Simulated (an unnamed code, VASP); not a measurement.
## One calculation of Hf, two programs

```xyz
2
Lattice="3.1181 0.0000 0.0000 -1.5591 2.7004 0.0000 0.0000 0.0000 4.9469" Properties=species:S:1:pos:R:3 pbc="T T T"
Hf    0.0000    1.8003    1.2367
Hf    1.5591    0.9001    3.7102
```

Alike in both runs: functional LDA; k mesh 12 × 12 × 8; occupations gaussian, width 0.1 eV; no spin polarisation.

The unnamed code relaxed the structure, and its values are those at the end. VASP's run is a single point on that final structure, the one shown.

|  | VASP | unnamed code |
| --- | --- | --- |
| version | VASP 6.6.1 | unnamed code |
| potentials or method | VASP PAW LDA potentials, release 64 (Hf_pv), cutoff 520 eV | scalar-relativistic, plane waves, PAW |
| valence electrons in the cell | 20 | 52 |

VASP gave:

| Item | Value |
| --- | --- |
| gap on the k mesh at the Fermi level (eV) | none |
| pressure (GPa) | 0.1 |

**Question.** Which values does the unnamed code return?

**Answer.** gap on the k mesh at the Fermi level (eV): none; pressure (GPa): 0.0.

LDA's correlation is that of Perdew and Zunger in VASP and of Perdew and Wang (1992) in the unnamed code. A gap of «none» marks a metal or a gap that the smearing closes. VASP's potentials hold 20 valence electrons a cell and the unnamed code's 52, so a difference there can come from the potentials and not from the codes.

Spin-orbit coupling is off throughout.

Time and hardware:

|  | unnamed code | VASP |
| --- | --- | --- |
| wall time | 7.7 s | not given |
| run on | 4 threads | 1 core |
| processor | Intel Xeon Platinum 8488C (Sapphire Rapids) | Intel Xeon 6975P-C (Granite Rapids) |
| launch command | `dft run input.yaml --threads 4 --pin off --max-ram 10240MiB --backend cpu --events-out ev --progress --plain --runs-dir out` | `mpirun -np 1 vasp_std > vasp.out` |

Each run was timed once on a shared host, so it is rough. The unnamed code's time covers its whole relaxation, of 6 steps. The unnamed code was a development build.
